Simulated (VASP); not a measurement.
Al5Cu: single point with PBE

Crystal: Al5Cu.

```
Al Cu
1.0
     2.46647   -1.42326    0.02478
     2.46647    1.42326    0.02478
    -1.84020    0.00000   13.35513
Al Cu
5 1
Direct
  0.30190 0.30190 0.65031
  0.41478 0.41478 0.00138
  0.19992 0.19992 0.34874
  0.69053 0.69053 0.82382
  0.80751 0.80751 0.17637
  0.58491 0.58491 0.49938
```

* Program: VASP 6.6.1
* Task: single point
* Functional: PBE
* Potentials or basis: VASP PAW PBE potentials, release 64 (Al, Cu)
* Cutoff: 520 eV
* k mesh: 16 × 16 × 4
* Occupations: gaussian, width 0.1 eV
* Spin: no spin polarisation
* Dipole correction: no
* Further INCAR settings: ALGO = Fast; EDIFF = 1e-06; NBANDS = 22

The pressure is -0.5 GPa. The largest force is 0.017 eV/Å and the band gap on the k mesh is zero (band 13 reaches 10.78 eV, above the bottom of band 14 at 6.81 eV).

Forces in eV/Å, atoms in the order of the input:
```
Al   0.000  0.000  0.017
Al   0.000  0.000 -0.001
Al   0.000  0.000 -0.014
Al   0.000  0.000 -0.002
Al   0.000  0.000  0.000
Cu  -0.001  0.000 -0.001
```

Levels at points of the mesh, in eV from the Fermi level:
```
           k point  band 10  band 11  band 12  band 13  band 14  band 15  band 16  band 17
(0.00, 0.00, 0.00)    -3.22    -3.22    -2.68     1.67     2.52     8.37     9.09    10.92
(0.50, 0.00, 0.00)    -2.68    -2.62    -2.48    -1.40    -1.26    -0.09     0.99     2.15
(0.50, 0.50, 0.00)    -2.90    -2.68    -2.50    -1.64    -0.68     0.11     0.76     1.27
(0.00, 0.00, 0.50)    -3.22    -3.22    -1.33    -0.29     4.92     5.68    10.87    10.88
(0.50, 0.00, 0.50)    -2.89    -2.68    -2.47    -1.61    -0.74     0.06     0.85     1.35
(0.50, 0.50, 0.50)    -2.68    -2.60    -2.45    -1.47    -1.22    -0.15     1.06     2.22
```

It took 13 min on 1 thread of Intel(R) Xeon(R) Platinum 8259CL CPU @ 2.50GHz (Skylake/Cascade Lake) (shared host), peak memory 0.62 GiB.
